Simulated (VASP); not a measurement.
# W4Se9 in VASP: notebook

Runs on W4Se9. Level: PBE+D3(BJ). Tasks: single point.

All numbers are computed with VASP 6.6.1; they aren't measurements. Logs are shortened: lines on timing, memory, paths and dates and some standing lists are left out, and cuts for length are marked.

**1. The cell of the first run**

The cell holds a slab with vacuum, 13 atoms: a = 6.640 Å, b = 6.640 Å, c = 16.150 Å, α = 90.00°, β = 90.00°, γ = 120.00°.

**2. Single point, PBE+D3(BJ)**

The input, INCAR:

```
PREC = Accurate
ENCUT = 400
EDIFF = 1E-6
ISMEAR = -1
SIGMA = 0.05
LREAL = F
LASPH = T
NELM = 120
ALGO = Normal
ISIF = 2
LWAVE = F
LCHARG = F
GGA = PE
IVDW = 12
NBANDS = 67
GGA_COMPAT = F
NELMDL = -8
```

The input, KPOINTS:

```
regular mesh
0
Gamma
  3 3 1
```

The input, POSCAR:

```
W4Se9
1.0
    6.6400000000      0.0000000000      0.0000000000
   -3.3200000000      5.7504090000      0.0000000000
    0.0000000000      0.0000000000     16.1500000000
W Se
4 9
Direct
    0.0260275416      0.0148559868      0.1569583901
    0.0260074678      0.5052571043      0.1553423529
    0.5210234150      0.0093064685      0.1567142415
    0.5222117953      0.5076699762      0.1574563467
    0.3550145269      0.1761516442      0.2614068731
    0.3558805561      0.1777376183      0.0527225387
    0.3548762694      0.6745188038      0.2596493498
    0.3580082848      0.6758364492      0.0525330031
    0.8542490246      0.1762248564      0.2606165325
    0.8528173420      0.1729416116      0.0520619195
    0.8714935254      0.6800316291      0.2596164706
    0.8570984352      0.6768315089      0.0549383282
    0.0362383798      0.7056430247      0.3899524458
```

Potentials or basis: VASP PAW PBE potentials, release 64 (W_sv, Se).

The run is started by

```
$ cat potpaw_PBE.64/W_sv/POTCAR potpaw_PBE.64/Se/POTCAR > POTCAR
$ mpirun -np 1 vasp_std > vasp.out
```

OUTCAR:

```text
PREC = Accurate
   ENCUT = 400
   EDIFF = 1E-6
   ISMEAR = -1
   LREAL = F
   LASPH = T
   NELM = 120
   ISIF = 2
   GGA = PE
   IVDW = 12
   NELMDL = -8
 IVDW          = 12

 ion  position               nearest neighbor table
   1  0.026  0.015  0.157-   5 2.53   6 2.54  11 2.54   9 2.54  12 2.55  10 2.55   2 3.26   4 3.28
                             3 3.31   3 3.33   4 3.36   2 3.38
   2  0.026  0.505  0.155-   8 2.53   7 2.53  11 2.53  10 2.54  12 2.54   9 2.54   1 3.26   4 3.29
                             3 3.32   3 3.32   4 3.35   1 3.38
   3  0.521  0.009  0.157-   7 2.54   9 2.55  10 2.55   6 2.55   8 2.55   5 2.55   4 3.31   1 3.31
                             2 3.32   2 3.32   4 3.33   1 3.33
   4  0.522  0.508  0.157-   7 2.53  12 2.54   5 2.54   6 2.54   8 2.55  11 2.60   1 3.28   2 3.29
                             3 3.31   3 3.33   2 3.35   1 3.36
   5  0.355  0.176  0.261-   1 2.53   4 2.54   3 2.55
   6  0.356  0.178  0.053-   1 2.54   4 2.54   3 2.55
   7  0.355  0.675  0.260-   2 2.53   4 2.53   3 2.54
   8  0.358  0.676  0.053-   2 2.53   3 2.55   4 2.55
   9  0.854  0.176  0.261-   2 2.54   1 2.54   3 2.55
  10  0.853  0.173  0.052-   2 2.54   3 2.55   1 2.55
  11  0.871  0.680  0.260-  13 2.34   2 2.53   1 2.54   4 2.60
  12  0.857  0.677  0.055-   4 2.54   2 2.54   1 2.55
  13  0.036  0.706  0.390-  11 2.34

  LATTYP: Found a hexagonal cell.
 ALAT       =     6.6400000000
 C/A-ratio  =     2.4322289157

  Lattice vectors:

 A1 = (   6.6400000000,   0.0000000000,   0.0000000000)
 A2 = (  -3.3200000000,   5.7504090000,   0.0000000000)
 A3 = (   0.0000000000,   0.0000000000,  16.1500000000)

Analysis of symmetry for initial positions (statically):
=====================================================================
 Subroutine PRICEL returns:
 Original cell was already a primitive cell.

 Routine SETGRP: Setting up the symmetry group for a
 hexagonal supercell.

 Subroutine GETGRP returns: Found  1 space group operations
 (whereof  1 operations were pure point group operations)
 out of a pool of 24 trial point group operations.

The static configuration has the point symmetry C_1 .

Analysis of symmetry for dynamics (positions and initial velocities):
=====================================================================
 Subroutine PRICEL returns:
 Original cell was already a primitive cell.

 Routine SETGRP: Setting up the symmetry group for a
 hexagonal supercell.

 Subroutine GETGRP returns: Found  1 space group operations
 (whereof  1 operations were pure point group operations)
 out of a pool of 24 trial point group operations.

The dynamic configuration has the point symmetry C_1 .

 Subroutine INISYM returns: Found  1 space group operations
 (whereof  1 operations are pure point group operations),
 and found     1 'primitive' translations

----------------------------------------------------------------------------------------

                                     Primitive cell

  volume of cell :     616.6509

  direct lattice vectors                    reciprocal lattice vectors
     6.640000000  0.000000000  0.000000000     0.150602410  0.086950337  0.000000000
    -3.320000000  5.750409000  0.000000000     0.000000000  0.173900674  0.000000000
     0.000000000  0.000000000 16.150000000     0.000000000  0.000000000  0.061919505

  length of vectors
     6.640000000  6.640000276 16.150000000     0.173900681  0.173900674  0.061919505

  position of ions in fractional coordinates (direct lattice)
     0.026027542  0.014855987  0.156958390
     0.026007468  0.505257104  0.155342353
     0.521023415  0.009306469  0.156714241
     0.522211795  0.507669976  0.157456347
     0.355014527  0.176151644  0.261406873
     0.355880556  0.177737618  0.052722539
     0.354876269  0.674518804  0.259649350
     0.358008285  0.675836449  0.052533003
     0.854249025  0.176224856  0.260616533
     0.852817342  0.172941612  0.052061919
     0.871493525  0.680031629  0.259616471
     0.857098435  0.676831509  0.054938328
     0.036238380  0.705643025  0.389952446

  ion indices of the primitive-cell ions
   primitive index   ion index
                 1           1
                 2           2
                 3           3
                 4           4
                 5           5
                 6           6
                 7           7
                 8           8
                 9           9
                10          10
                11          11
                12          12
                13          13

----------------------------------------------------------------------------------------

 KPOINTS: regular mesh

Automatic generation of k-mesh.
 Grid dimensions read from file:
 generate k-points for:    3    3    1

 Generating k-lattice:

  Cartesian coordinates                     Fractional coordinates (reciprocal lattice)
     0.050200803  0.028983446  0.000000000     0.333333333  0.000000000  0.000000000
     0.000000000  0.057966891  0.000000000     0.000000000  0.333333333  0.000000000
     0.000000000  0.000000000  0.061919505     0.000000000  0.000000000  1.000000000

  Length of vectors
     0.057966894  0.057966891  0.061919505

  Shift w.r.t. Gamma in fractional coordinates (k-lattice)
     0.000000000  0.000000000  0.000000000

 Subroutine IBZKPT returns following result:
 ===========================================

 Found      5 irreducible k-points:

 Following reciprocal coordinates:
            Coordinates               Weight
  0.000000  0.000000  0.000000      1.000000
  0.333333  0.000000  0.000000      2.000000
  0.000000  0.333333  0.000000      2.000000
 -0.333333  0.333333  0.000000      2.000000
  0.333333  0.333333  0.000000      2.000000
   k-points           NKPTS =      5   k-points in BZ     NKDIM =      5   number of bands    NBANDS=     67
   number of dos      NEDOS =    301   number of ions     NIONS =     13
   total plane-waves  NPLWV = 248832
   dimension x,y,z NGX =    48 NGY =   48 NGZ =  108
   dimension x,y,z NGXF=    96 NGYF=   96 NGZF=  216
   ions per type =               4   9
   NGX,Y,Z   is equivalent  to a cutoff of  12.02, 12.02, 11.12 a.u.
   NGXF,Y,Z  is equivalent  to a cutoff of  24.04, 24.04, 22.23 a.u.
 SYSTEM =  unknown system
   PREC   = accura    normal or accurate (medium, high low for compatibility)
   ISTART =      0    job   : 0-new  1-cont  2-samecut
   ICHARG =      2    charge: 1-file 2-atom 10-const
   ISPIN  =      1    spin polarized calculation?
   LNONCOLLINEAR =      F non collinear calculations
   LSORBIT =      F    spin-orbit coupling
   LASPH  =      T    aspherical Exc in radial PAW
   ENCUT  =  400.0 eV  29.40 Ry    5.42 a.u.  10.83 10.83 26.34*2*pi/ulx,y,z
   NELM   =    120;   NELMIN=  2; NELMDL= -8     # of ELM steps
   EDIFF  = 0.1E-05   stopping-criterion for ELM
   LREAL  =      F    real-space projection
   EDIFFG = 0.1E-04   stopping-criterion for IOM
   NSW    =      0    number of steps for IOM
   IBRION =     -1    ionic relax: 0-MD 1-quasi-New 2-CG
   NFREE  =      0    steps in history (QN), initial steepest desc. (CG)
   ISIF   =      2    stress and relaxation
   ISYM   =      2    0-nonsym 1-usesym 2-fastsym
   POTIM  = 0.5000    time-step for ionic-motion
   TEBEG  =    0.0;   TEEND  =   0.0 temperature during run
   PSTRESS=    0.0 pullay stress
   NELECT =     110.0000    total number of electrons
   NUPDOWN=      -1.0000    fix difference up-down
   EMIN   =  10.00;   EMAX   =-10.00  energy-range for DOS
   EFERMI =   0.00;   METHOD = LEGACY
   ISMEAR =    -1;   SIGMA  =   0.05  broadening in eV -4-tet -1-fermi 0-gaus
   EFERMI_NEDOS =   21; number of points for ismear=-14 and -15
   IALGO  =     38    algorithm
   IMIX   =      4    mixing-type and parameters
     AMIX     =   0.40;   BMIX     =  1.00
     AMIX_MAG =   1.60;   BMIX_MAG =  1.00
  volume/ion in A,a.u.               =      47.43       320.11
  Fermi-wavevector in a.u.,A,eV,Ry     =   0.921565  1.741505 11.555182  0.849282
  Thomas-Fermi vector in A             =   2.046995
   LORBIT       =      0    0 simple, 1 ext, 2 COOP (PROOUT), +10 PAW based schemes
   GGA     = PE    functional components
   LHFCALC =     F    Hartree Fock is set to
   AEXX    =    0.0000 exact exchange contribution
   IVDW    =    12    specifies the selected vdW correction
   LEPSILON=     F    determine dielectric tensor
   LRPA    =     F    only Hartree local field effects (RPA)
 non-spin polarized calculation
  energy-cutoff  :      400.00
  volume of cell :      616.65
 maximum number of plane-waves:     11229
 NGX is ok and might be reduce to    48
   NGX = 21   NGY = 21   NGZ = 53

 number of electron     109.9999996 magnetization

 Free energy of the ion-electron system (eV)
  ---------------------------------------------------
  ext. energy  EPLUGINS =         0.00000000
  ---------------------------------------------------
  free energy    TOTEN  =       -88.08925691 eV

  energy without entropy =      -88.08894133  energy(sigma->0) =      -88.08909912

 E-fermi :  -0.0735     XC(G=0):  -5.3756

 val. band max:       -0.4608452927   @ k =   0.0000   0.0000   0.0000
 cond. band min:       0.3077766223   @ k =   0.3333   0.3333   0.0000
 fundamental gap:      0.7686219150
 Fermi energy:        -0.0735325570

 k-point     1 :       0.0000    0.0000    0.0000
  band No.  band energies     occupation
      1     -74.7512      2.00000
      2     -74.7441      2.00000
      3     -74.7382      2.00000
      4     -74.7046      2.00000
      5     -39.1017      2.00000
      6     -39.0820      2.00000
[... 59 lines left out ...]
     66       2.3684      0.00000
     67       3.0594      0.00000
[... 278 lines left out ...]
     66       2.1292      0.00000
     67       2.6328      0.00000

------------------------ aborting loop because EDIFF is reached ----------------------------------------

 Edisp (eV)   -4.37383

 E8    (eV) :    -2.0524

  FORCE on cell =-STRESS in cart. coord.  units (eV):
  Direction    XX          YY          ZZ          XY          YZ          ZX
  --------------------------------------------------------------------------------------
  -------------------------------------------------------------------------------------
  Total      -3.00541    -2.79482     0.41286    -0.13791    -0.02665    -3.27623
  in kB      -7.80862    -7.26149     1.07269    -0.35833    -0.06924    -8.51228
  external pressure =       -4.67 kB  Pullay stress =        0.00 kB

 VOLUME and BASIS-vectors are now :
 -----------------------------------------------------------------------------
  energy-cutoff  :      400.00
  volume of cell :      616.65
      direct lattice vectors                 reciprocal lattice vectors
     6.640000000  0.000000000  0.000000000     0.150602410  0.086950337  0.000000000
    -3.320000000  5.750409000  0.000000000     0.000000000  0.173900674  0.000000000
     0.000000000  0.000000000 16.150000000     0.000000000  0.000000000  0.061919505

 POSITION                                       TOTAL-FORCE (eV/Angst)
 -----------------------------------------------------------------------------------
      0.12350      0.08543      2.53488         0.051120      0.033111     -0.001054
     -1.50476      2.90543      2.50878         0.120655     -0.000983      0.007833
      3.42870      0.05352      2.53094         0.055606     -0.025552     -0.001571
      1.78202      2.91931      2.54292         0.065111      0.001551     -0.004508
      1.77247      1.01294      4.22172         0.053350     -0.001596      0.046092
      1.77296      1.02206      0.85147         0.047407      0.003791     -0.046855
      0.11698      3.87876      4.19334         0.144593     -0.031458      0.046964
      0.13340      3.88634      0.84841         0.084513     -0.005652     -0.084670
      5.08715      1.01337      4.20896         0.042448      0.001167      0.044430
      5.08854      0.99448      0.84080         0.042807     -0.002402     -0.046013
      3.52901      3.91046      4.19281         0.143294      0.023521      0.026268
      3.44405      3.89206      0.88725         0.076827      0.006913     -0.003370
     -2.10211      4.05774      6.29773        -0.927730     -0.002413      0.016456
 -----------------------------------------------------------------------------------
    total drift:                                0.000370     -0.000275     -0.000359

  FREE ENERGIE OF THE ION-ELECTRON SYSTEM (eV)
  ---------------------------------------------------
  free  energy   TOTEN  =       -92.4630893394 eV

  energy  without entropy=      -92.4627737627  energy(sigma->0) =      -92.46293155
```

Run time: 8.3 min. Hardware: 1 thread of Intel Xeon 6975P-C, shared host; peak memory 0.58 GiB.

Results:

| Quantity | Value |
| --- | --- |
| Free energy | -92.4631 eV |
| Largest force | 0.928 eV/Å |
| Band gap on the k mesh | 0.77 eV, indirect (least direct gap 0.82 eV) |
| Dispersion energy per atom | -0.336 eV |

Forces in eV/Å, atoms in the order of the input:
```
W    0.051  0.033 -0.001
W    0.121 -0.001  0.008
W    0.056 -0.026 -0.002
W    0.065  0.002 -0.005
Se   0.053 -0.002  0.046
Se   0.047  0.004 -0.047
Se   0.145 -0.031  0.047
Se   0.085 -0.006 -0.085
Se   0.042  0.001  0.044
Se   0.043 -0.002 -0.046
Se   0.143  0.024  0.026
Se   0.077  0.007 -0.003
Se  -0.928 -0.002  0.016
```

Caveat: spin-orbit coupling is left out, which moves the levels of the heavy elements.

**3. Single point, PBE+D3(BJ)**

The input, INCAR:

```
SYSTEM = W4Se9
PREC = Accurate ; ENCUT = 400
EDIFF = 1E-6 ; ISMEAR = -1
SIGMA = 0.05 ; LREAL = .FALSE.
LASPH = .TRUE. ; NELM = 120
ALGO = Normal ; ISIF = 2
LWAVE = .FALSE. ; LCHARG = .FALSE.
GGA = PE ; IVDW = 12
NBANDS = 67 ; GGA_COMPAT = .FALSE.
NELMDL = -8
```

The input, KPOINTS:

```
regular mesh
0
G
  3 3 1
  0 0 0
```

The input, POSCAR:

```
W4Se9
1.0
    6.6400000000      0.0000000000      0.0000000000
   -3.3200000000      5.7504090000      0.0000000000
    0.0000000000      0.0000000000     16.1500000000
W Se
4 9
Direct
    0.0267882983      0.0092509941      0.1566680495
    0.0177665172      0.5052303236      0.1553569040
    0.5272302620      0.0146313071      0.1570070588
    0.5235207191      0.5076480647      0.1574260681
    0.3595837736      0.1761163423      0.2613752322
    0.3604734578      0.1776833613      0.0527238390
    0.3466459739      0.6801524900      0.2598732508
    0.3580587061      0.6768499423      0.0548886687
    0.8605746060      0.1761368626      0.2606085449
    0.8585807484      0.1728708341      0.0520785759
    0.8577574268      0.6743937692      0.2595173375
    0.8561089518      0.6756350722      0.0525424149
    0.2045239035      0.7064071443      0.3899027864
```

Potentials or basis: VASP PAW PBE potentials, release 64 (W_sv, Se).

The run is started by

```
$ cat potpaw_PBE.64/W_sv/POTCAR potpaw_PBE.64/Se/POTCAR > POTCAR
$ mpirun -np 1 vasp_std > vasp.out
```

It took 8 min on 1 thread of Intel Xeon 6975P-C, shared host; peak memory 0.58 GiB.

The run converged. Its results:

```
Free energy                : -92.4405 eV
Largest force              : 0.958 eV/Å
Band gap on the k mesh     : 0.73 eV, indirect (least direct gap 0.79 eV)
Dispersion energy per atom : -0.336 eV
```

Forces in eV/Å, atoms in the order of the input:
```
W   -0.058 -0.026 -0.001
W   -0.123 -0.001  0.009
W   -0.054  0.034 -0.003
W   -0.065  0.001 -0.008
Se  -0.057 -0.001  0.045
Se  -0.051  0.004 -0.047
Se  -0.146  0.022  0.032
Se  -0.078  0.006 -0.002
Se  -0.047  0.001  0.044
Se  -0.046 -0.002 -0.046
Se  -0.146 -0.030  0.050
Se  -0.086 -0.006 -0.086
Se   0.958 -0.002  0.013
```

Levels at points of the mesh, in eV from the valence-band top:
```csv
k point,band 52,band 53,band 54,band 55,band 56,band 57,band 58,band 59
"(0.00, 0.00, 0.00)",-1.17,-0.62,-0.40,0.00,1.23,2.06,2.12,2.12
```

Caveat: spin-orbit coupling is left out, which moves the levels of the heavy elements.
